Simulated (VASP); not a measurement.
Set up this calculation in VASP 6.6.1, as the native input.

| Property | Result |
| --- | --- |
| Task | single point |
| Functional | HSE06 |
| Potentials or basis | VASP PAW PBE potentials, release 64 (K_sv, I) |
| Cutoff | 520 eV |
| k mesh | 4 × 4 × 4 |
| Occupations | gaussian, width 0.01 eV |
| Spin | no spin polarisation |
| Dipole correction | no |
| Grid for exact exchange (PRECFOCK) | Normal |
| Further INCAR settings | ALGO = Normal; EDIFF = 1e-06; NBANDS = 15 |
| Share of exact exchange | 0.25 |
| Screening parameter | 0.2079 1/Å |

KI:

```
K I
1.0
     0.00000    3.54429    3.54429
     3.54429    0.00000    3.54429
     3.54429    3.54429    0.00000
K I
1 1
Direct
  0.00000 0.00000 0.00000
  0.50000 0.50000 0.50000
```

One way to write it, as run:

POSCAR

```
KI
1.0
    0.0000000000      3.5442850250      3.5442850250
    3.5442850250      0.0000000000      3.5442850250
    3.5442850250      3.5442850250      0.0000000000
K I
1 1
Direct
    0.0000000000      0.0000000000      0.0000000000
    0.5000000000      0.5000000000      0.5000000000
```

INCAR.step1

```
SYSTEM = KI
ALGO = Normal
EDIFF = 1E-5
ENCUT = 520
GGA = PE
ISIF = 2
ISMEAR = 0
LASPH = .True.
LCHARG = .False.
LREAL = .False.
LWAVE = .True.
NBANDS = 15
NELM = 60
PREC = Accurate
SIGMA = 0.01
```

INCAR.step2

```
SYSTEM = KI
ALGO = Normal
EDIFF = 1E-6
ENCUT = 520
GGA = PE
HFSCREEN = 0.2079
ISIF = 2
ISMEAR = 0
ISTART = 1
LASPH = .True.
LCHARG = .False.
LHFCALC = .True.
LREAL = .False.
LWAVE = .False.
NBANDS = 15
NELM = 60
PREC = Accurate
PRECFOCK = Normal
SIGMA = 0.01
```

KPOINTS

```
k-points
0
Gamma
  4 4 4
  0 0 0
```

Potentials or basis: VASP PAW PBE potentials, release 64 (K_sv, I).

The run is started by

```bash
$ cat potpaw_PBE.64/K_sv/POTCAR potpaw_PBE.64/I/POTCAR > POTCAR
$ cp INCAR.step1 INCAR
$ mpirun -np 1 vasp_std > vasp.out
$ cp INCAR.step2 INCAR
$ mpirun -np 1 vasp_std > vasp.out
```

It gave:

```yaml
Pressure: 0.3 GPa
Band_gap_on_the_k_mesh: 4.93 eV
```

Caveat: the PAW data sets were made with another functional, which shifts forces and pressure a little; spin-orbit coupling is left out, which moves the levels of the heavy elements.

Run time: 9.6 min on 1 thread of Intel(R) Xeon(R) Platinum 8259CL CPU @ 2.50GHz (Skylake/Cascade Lake) (shared host), peak memory 0.35 GiB.
